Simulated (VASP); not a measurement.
Set up this calculation in VASP 6.6.1, as the native input.

* Task: single point
* Functional: PBEsol
* Potentials or basis: VASP PAW PBE potentials, release 64 (Ca_sv)
* Cutoff: 500 eV
* k mesh: 16 × 16 × 16
* Occupations: gaussian, width 0.15 eV
* Spin: no spin polarisation
* Dipole correction: no
* Further INCAR settings: ALGO = Normal; EDIFF = 1e-06; NBANDS = 11

The structure of Ca lies in POSCAR:

```
Ca
1.0
   -2.2960000000      2.2960000000      2.2960000000
    2.2960000000     -2.2960000000      2.2960000000
    2.2960000000      2.2960000000     -2.2960000000
Ca
1
Direct
    0.0000000000      0.0000000000      0.0000000000
```

This isn't the form of Ca at room conditions, which is fcc.

This cell differs from its parent crystal: strain +0.025 along x and y, +0.025 along z.

These files were run (other wordings do the same):

INCAR

```
SYSTEM = Ca
  ALGO = Normal
  EDIFF = 1E-6
  ENCUT = 500
  GGA = PS
  GGA_COMPAT = .False.
  ISIF = 2
  ISMEAR = 0
  LASPH = .True.
  LCHARG = .False.
  LREAL = .False.
  LWAVE = .False.
  NBANDS = 11
  NELM = 120
  PREC = Accurate
  SIGMA = 0.15
```

KPOINTS

```
k-points
0
Gamma
  16 16 16
  0 0 0
```

Potentials or basis: VASP PAW PBE potentials, release 64 (Ca_sv).

Command:

```bash
$ cat potpaw_PBE.64/Ca_sv/POTCAR > POTCAR
$ mpirun -np 1 vasp_std > vasp.out
```

It gave:

The pressure is -2.4 GPa. The band gap on the k mesh is zero (bands 5 and 6 overlap by 0.44 eV).

Caveat: the cell differs from its parent crystal (strain +0.025 along x and y, +0.025 along z); the PAW data sets were made with another functional, which shifts forces and pressure a little.

Run time: 48 s on 1 thread of Intel Xeon 8481C (shared host), peak memory 0.22 GiB.
